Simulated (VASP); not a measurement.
# SnSe (I4mm) in VASP: a series of runs

The runs below take SnSe through single point, with PBE, PBEsol.

Program: VASP 6.6.1. These are calculated values, not measurements. Logs are shortened: lines on timing, memory, paths and dates and some standing lists are left out, and cuts for length are marked.

## 1. The cell of the first run

The structure is tetragonal, space group I4mm (No. 107). The conventional cell has a = 4.288 Å, b = 4.288 Å, c = 6.092 Å, α = 90.00°, β = 90.00°, γ = 90.00°. Sn (site symmetry 4mm) has 6 Se at 2.90 to 3.19 Å within 3.8 Å. Within 3.8 Å of Se (site symmetry 4mm) lie 6 Sn at 2.90 to 3.19 Å.

## 2. Single point, PBE

POSCAR reads:

```
SnSe
1.0
   -2.1441760442      2.1441760442      3.0458386458
    2.1441760442     -2.1441760442      3.0458386458
    2.1441760442      2.1441760442     -3.0458386458
Sn Se
1 1
Direct
    0.2617670146      0.2617670146      0.0000000000
    0.7382329854      0.7382329854      0.0000000000
```

INCAR.step1 reads:

```
SYSTEM = SnSe
PREC = Accurate
ENCUT = 520
EDIFF = 1E-6
ISMEAR = 0
SIGMA = 0.02
LREAL = .FALSE.
LASPH = .TRUE.
NELM = 100
ALGO = Normal
ISIF = 2
LWAVE = .FALSE.
LCHARG = .TRUE.
GGA = PE
NBANDS = 17
```

KPOINTS.step1 reads:

```
regular mesh
0
G
  12 12 12
  0 0 0
```

INCAR.step2 reads:

```
SYSTEM = SnSe
PREC = Accurate
ENCUT = 520
EDIFF = 1E-6
ISMEAR = -5
SIGMA = 0.02
LREAL = .FALSE.
LASPH = .TRUE.
NELM = 100
ALGO = Normal
ISIF = 2
LWAVE = .FALSE.
LCHARG = .FALSE.
GGA = PE
LORBIT = 10
NEDOS = 1001
ICHARG = 11
```

KPOINTS.step2 reads:

```
regular mesh
0
G
  18 18 18
  0 0 0
```

Potentials or basis: VASP PAW PBE potentials, release 64 (Sn_d, Se).

Started as:

```bash
$ cat potpaw_PBE.64/Sn_d/POTCAR potpaw_PBE.64/Se/POTCAR > POTCAR
$ cp INCAR.step1 INCAR
$ cp KPOINTS.step1 KPOINTS
$ mpirun -np 1 vasp_std > vasp.out
$ cp INCAR.step2 INCAR
$ cp KPOINTS.step2 KPOINTS
$ mpirun -np 1 vasp_std > vasp.out
```

OUTCAR:

```text
SYSTEM = SnSe
   PREC = Accurate
   ENCUT = 520
   EDIFF = 1E-6
   ISMEAR = -5
   LREAL = .FALSE.
   LASPH = .TRUE.
   NELM = 100
   ISIF = 2
   GGA = PE
   LORBIT = 10
   ICHARG = 11

 ion  position               nearest neighbor table
   1  0.262  0.262  0.000-   2 2.90   2 3.04   2 3.04   2 3.04   2 3.04   2 3.19
   2  0.738  0.738  0.000-   1 2.90   1 3.04   1 3.04   1 3.04   1 3.04   1 3.19

  LATTYP: Found a body centered tetragonal cell.
 ALAT       =     4.2883520884
 C/A-ratio  =     1.4205170578

  Lattice vectors:

 A1 = (  -2.1441760442,   2.1441760442,   3.0458386458)
 A2 = (   2.1441760442,  -2.1441760442,   3.0458386458)
 A3 = (   2.1441760442,   2.1441760442,  -3.0458386458)

Analysis of symmetry for initial positions (statically):
=====================================================================
 Subroutine PRICEL returns:
 Original cell was already a primitive cell.

 Routine SETGRP: Setting up the symmetry group for a
 body centered tetragonal supercell.

 Subroutine GETGRP returns: Found  8 space group operations
 (whereof  8 operations were pure point group operations)
 out of a pool of 16 trial point group operations.

The static configuration has the point symmetry C_4v.

Analysis of symmetry for dynamics (positions and initial velocities):
=====================================================================
 Subroutine PRICEL returns:
 Original cell was already a primitive cell.

 Routine SETGRP: Setting up the symmetry group for a
 body centered tetragonal supercell.

 Subroutine GETGRP returns: Found  8 space group operations
 (whereof  8 operations were pure point group operations)
 out of a pool of 16 trial point group operations.

The dynamic configuration has the point symmetry C_4v.

 Subroutine INISYM returns: Found  8 space group operations
 (whereof  8 operations are pure point group operations),
 and found     1 'primitive' translations

----------------------------------------------------------------------------------------

                                     Primitive cell

  volume of cell :      56.0129

  direct lattice vectors                    reciprocal lattice vectors
    -2.144176044  2.144176044  3.045838646     0.000000000  0.233189808  0.164158400
     2.144176044 -2.144176044  3.045838646     0.233189808  0.000000000  0.164158400
     2.144176044  2.144176044 -3.045838646     0.233189808  0.233189808  0.000000000

  length of vectors
     4.297919831  4.297919831  4.297919831     0.285176203  0.285176203  0.329780189

  position of ions in fractional coordinates (direct lattice)
     0.261767015  0.261767015  0.000000000
     0.738232985  0.738232985  0.000000000

  ion indices of the primitive-cell ions
   primitive index   ion index
                 1           1
                 2           2

----------------------------------------------------------------------------------------

 KPOINTS: regular mesh

Automatic generation of k-mesh.
 Grid dimensions read from file:
 generate k-points for:   18   18   18

 Generating k-lattice:

  Cartesian coordinates                     Fractional coordinates (reciprocal lattice)
     0.000000000  0.012954989  0.009119911     0.055555556  0.000000000 -0.000000000
     0.012954989  0.000000000  0.009119911     0.000000000  0.055555556 -0.000000000
     0.012954989  0.012954989  0.000000000     0.000000000  0.000000000  0.055555556

  Length of vectors
     0.015843122  0.015843122  0.018321122

  Shift w.r.t. Gamma in fractional coordinates (k-lattice)
     0.000000000  0.000000000  0.000000000

 TETIRR: Found   7414 inequivalent tetrahedra from    34992

 Subroutine IBZKPT returns following result:
 ===========================================

 Found    480 irreducible k-points:

 Following reciprocal coordinates:
            Coordinates               Weight
  0.000000  0.000000  0.000000      1.000000
  0.055556  0.000000 -0.000000      8.000000
  0.111111  0.000000 -0.000000      8.000000
  0.166667  0.000000 -0.000000      8.000000
  0.222222  0.000000 -0.000000      8.000000
  0.277778  0.000000 -0.000000      8.000000
[... 16 lines left out ...]
 -0.277778  0.055556  0.000000     16.000000
 -0.222222  0.055556  0.000000     16.000000
 [... further k-points ...]
   k-points           NKPTS =    480   k-points in BZ     NKDIM =    480   number of bands    NBANDS=     14
   number of dos      NEDOS =   1001   number of ions     NIONS =      2
   total plane-waves  NPLWV =  32768
   dimension x,y,z NGX =    32 NGY =   32 NGZ =   32
   dimension x,y,z NGXF=    64 NGYF=   64 NGZF=   64
   ions per type =               1   1
   NGX,Y,Z   is equivalent  to a cutoff of  12.38, 12.38, 12.38 a.u.
   NGXF,Y,Z  is equivalent  to a cutoff of  24.76, 24.76, 24.76 a.u.
 SYSTEM =  SnSe
   PREC   = accura    normal or accurate (medium, high low for compatibility)
   ISTART =      0    job   : 0-new  1-cont  2-samecut
   ICHARG =     11    charge: 1-file 2-atom 10-const
   ISPIN  =      1    spin polarized calculation?
   LNONCOLLINEAR =      F non collinear calculations
   LSORBIT =      F    spin-orbit coupling
   LASPH  =      T    aspherical Exc in radial PAW
   ENCUT  =  520.0 eV  38.22 Ry    6.18 a.u.   7.99  7.99  7.99*2*pi/ulx,y,z
   NELM   =    100;   NELMIN=  2; NELMDL=  0     # of ELM steps
   EDIFF  = 0.1E-05   stopping-criterion for ELM
   LREAL  =      F    real-space projection
   EDIFFG = 0.1E-04   stopping-criterion for IOM
   NSW    =      0    number of steps for IOM
   IBRION =     -1    ionic relax: 0-MD 1-quasi-New 2-CG
   NFREE  =      0    steps in history (QN), initial steepest desc. (CG)
   ISIF   =      2    stress and relaxation
   ISYM   =      2    0-nonsym 1-usesym 2-fastsym
   POTIM  = 0.5000    time-step for ionic-motion
   TEBEG  =    0.0;   TEEND  =   0.0 temperature during run
   PSTRESS=    0.0 pullay stress
   NELECT =      20.0000    total number of electrons
   NUPDOWN=      -1.0000    fix difference up-down
   EMIN   =  10.00;   EMAX   =-10.00  energy-range for DOS
   EFERMI =   0.00;   METHOD = LEGACY
   ISMEAR =    -5;   SIGMA  =   0.02  broadening in eV -4-tet -1-fermi 0-gaus
   EFERMI_NEDOS =   21; number of points for ismear=-14 and -15
   IALGO  =     38    algorithm
   IMIX   =      4    mixing-type and parameters
     AMIX     =   0.40;   BMIX     =  1.00
     AMIX_MAG =   1.60;   BMIX_MAG =  1.00
  volume/ion in A,a.u.               =      28.01       189.00
  Fermi-wavevector in a.u.,A,eV,Ry     =   1.161419  2.194764 18.352817  1.348894
  Thomas-Fermi vector in A             =   2.297991
   LORBIT       =     10    0 simple, 1 ext, 2 COOP (PROOUT), +10 PAW based schemes
   GGA     = PE    functional components
   LHFCALC =     F    Hartree Fock is set to
   AEXX    =    0.0000 exact exchange contribution
   IVDW    =     0    specifies the selected vdW correction
   LEPSILON=     F    determine dielectric tensor
   LRPA    =     F    only Hartree local field effects (RPA)
 non-spin polarized calculation
 Fermi weights with tetrahedron method with Bloechl corrections
  energy-cutoff  :      520.00
  volume of cell :       56.01
 maximum number of plane-waves:      1530

 number of electron      20.0000001 magnetization

 Free energy of the ion-electron system (eV)
  ---------------------------------------------------
  ext. energy  EPLUGINS =         0.00000000
  ---------------------------------------------------
  free energy    TOTEN  =        -8.21549894 eV

  energy without entropy =       -8.21549894  energy(sigma->0) =       -8.21549894

 E-fermi :   5.3330     XC(G=0):  -9.4711

 val. band max:        5.3288233152   @ k =  -0.0556   0.4444   0.0556
 cond. band min:       5.6406668441   @ k =   0.4444   0.0556  -0.0000
 fundamental gap:      0.3118435290
 Fermi energy:         5.3329806147

 k-point     1 :       0.0000    0.0000    0.0000
  band No.  band energies     occupation
      1     -16.2991      2.00000
      2     -16.2979      2.00000
      3     -16.2961      2.00000
      4     -16.2958      2.00000
      5     -16.2958      2.00000
      6      -8.4096      2.00000
      7       0.1663      2.00000
      8       3.1643      2.00000
      9       3.1859      2.00000
     10       3.1859      2.00000
     11       9.4028      0.00000
     12       9.4028      0.00000
     13       9.4909      0.00000
     14      11.1852      0.00000

 k-point     2 :       0.0556    0.0000   -0.0000
  band No.  band energies     occupation
      1     -16.2989      2.00000
      2     -16.2980      2.00000
      3     -16.2963      2.00000
      4     -16.2957      2.00000
      5     -16.2956      2.00000
      6      -8.3888      2.00000
      7       0.0477      2.00000
      8       3.1679      2.00000
      9       3.1894      2.00000
     10       3.2802      2.00000
     11       9.1887      0.00000
     12       9.2600      0.00000
     13       9.3662      0.00000
     14      11.1922      0.00000
[... 343 lines left out ...]
      1     -16.3021      2.00000
      2     -16.2998      2.00000
      3     -16.2956      2.00000
      4     -16.2916      2.00000
      5     -16.2897      2.00000
      6      -7.9878      2.00000
      7      -1.4458      2.00000
      8       3.0356      2.00000
      9       3.2215      2.00000
     10       4.5271      2.00000
     11       6.8082      0.00000
     12       7.8918      0.00000
     13       8.0563      0.00000
     14      11.2585      0.00000

 k-point    24 :      -0.2222    0.0556    0.0000
  band No.  band energies     occupation
      1     -16.3009      2.00000
      2     -16.2988      2.00000
      3     -16.2960      2.00000
      4     -16.2935      2.00000
      5     -16.2916      2.00000
      6      -8.1294      2.00000
      7      -1.0047      2.00000
      8       3.0262      2.00000
      9       3.1804      2.00000
     10       4.2602      2.00000
     11       7.2823      0.00000
     12       8.3192      0.00000
     13       8.5108      0.00000
     14      11.0295      0.00000

 [... further k-points ...]

------------------------ aborting loop because EDIFF is reached ----------------------------------------

  FORCE on cell =-STRESS in cart. coord.  units (eV):
  Direction    XX          YY          ZZ          XY          YZ          ZX
  --------------------------------------------------------------------------------------
  -------------------------------------------------------------------------------------
  Total       -0.0104114     -0.0104114      0.0057467      0.0000000      0.0000000      0.0000000
  in kB       -0.2978046     -0.2978046      0.1643765      0.0000000      0.0000000      0.0000000
  external PRESSURE =      -0.1437442 kB  Pullay stress =       0.0000000 kB

 VOLUME and BASIS-vectors are now :
 -----------------------------------------------------------------------------
  energy-cutoff  :      520.00
  volume of cell :       56.01
      direct lattice vectors                 reciprocal lattice vectors
    -2.144176044  2.144176044  3.045838646     0.000000000  0.233189808  0.164158400
     2.144176044 -2.144176044  3.045838646     0.233189808  0.000000000  0.164158400
     2.144176044  2.144176044 -3.045838646     0.233189808  0.233189808  0.000000000

 POSITION                                       TOTAL-FORCE (eV/Angst)
 -----------------------------------------------------------------------------------
      0.00000      0.00000      1.59460         0.000000      0.000000     -0.001003
      0.00000      0.00000      4.49708        -0.000000     -0.000000      0.001003
 -----------------------------------------------------------------------------------
    total drift:                                0.000000      0.000000     -0.000913

  FREE ENERGIE OF THE ION-ELECTRON SYSTEM (eV)
  ---------------------------------------------------
  free  energy   TOTEN  =        -8.2154989448 eV

  energy  without entropy=       -8.2154989448  energy(sigma->0) =       -8.21549894

 total charge

# of ion       s       p       d       tot
------------------------------------------
    1        1.394   0.654   9.985  12.033
    2        1.475   2.293   0.023   3.792
--------------------------------------------------
tot          2.869   2.946  10.008  15.824
```

Wall time 5.8 min (1 thread of Intel Xeon 8259CL, shared host); peak memory 0.51 GiB.

Results:

- Valence electrons inside the program's atomic spheres: Sn 12.03; Se 3.79

Caveat: spin-orbit coupling is left out, which moves the levels of the heavy elements.

## 3. Single point, PBEsol

POSCAR is that of step 2.

INCAR.step1 reads:

```
PREC = Accurate ; ENCUT = 520
EDIFF = 1E-6 ; ISMEAR = 0
SIGMA = 0.02 ; LREAL = False
LASPH = True ; NELM = 60
ALGO = Normal ; ISIF = 2
LWAVE = False ; LCHARG = True
GGA = PS ; NBANDS = 17
```

KPOINTS.step1 reads:

```
Automatic mesh
0
Gamma
  12 12 12
```

INCAR.step2 reads:

```
PREC = Accurate ; ENCUT = 520
EDIFF = 1E-6 ; ISMEAR = -5
SIGMA = 0.02 ; LREAL = False
LASPH = True ; NELM = 60
ALGO = Normal ; ISIF = 2
LWAVE = False ; LCHARG = False
GGA = PS ; LORBIT = 11
NBANDS = 17 ; NEDOS = 2001
ICHARG = 11
```

KPOINTS.step2 reads:

```
Automatic mesh
0
Gamma
  18 18 18
```

Potentials or basis: VASP PAW PBE potentials, release 64 (Sn_d, Se).

Started as:

```bash
$ cat potpaw_PBE.64/Sn_d/POTCAR potpaw_PBE.64/Se/POTCAR > POTCAR
$ cp INCAR.step1 INCAR
$ cp KPOINTS.step1 KPOINTS
$ mpirun -np 1 vasp_std > vasp.out
$ cp INCAR.step2 INCAR
$ cp KPOINTS.step2 KPOINTS
$ mpirun -np 1 vasp_std > vasp.out
```

It took 6.9 min on 1 thread of Intel Xeon 8259CL, shared host; peak memory 0.54 GiB.

Results (log left out):

- Valence electrons inside the program's atomic spheres: Sn 12.03; Se 3.77

Levels at points of the mesh, in eV from the valence-band top:
```tsv
k point	band 8	band 9	band 10	band 11	band 12	band 13
(0.00, 0.00, 0.00)	-2.12	-2.10	-2.10	4.08	4.08	4.17
(0.50, 0.00, 0.00)	-1.95	-1.86	-0.11	0.54	1.27	1.34
(0.50, 0.50, 0.00)	-5.31	-3.52	-3.48	2.86	5.19	5.37
(0.50, 0.50, 0.50)	-5.05	-3.51	-3.51	3.03	5.21	5.21
```

Caveat: the PAW data sets were made with another functional, which shifts forces and pressure a little; spin-orbit coupling is left out, which moves the levels of the heavy elements.
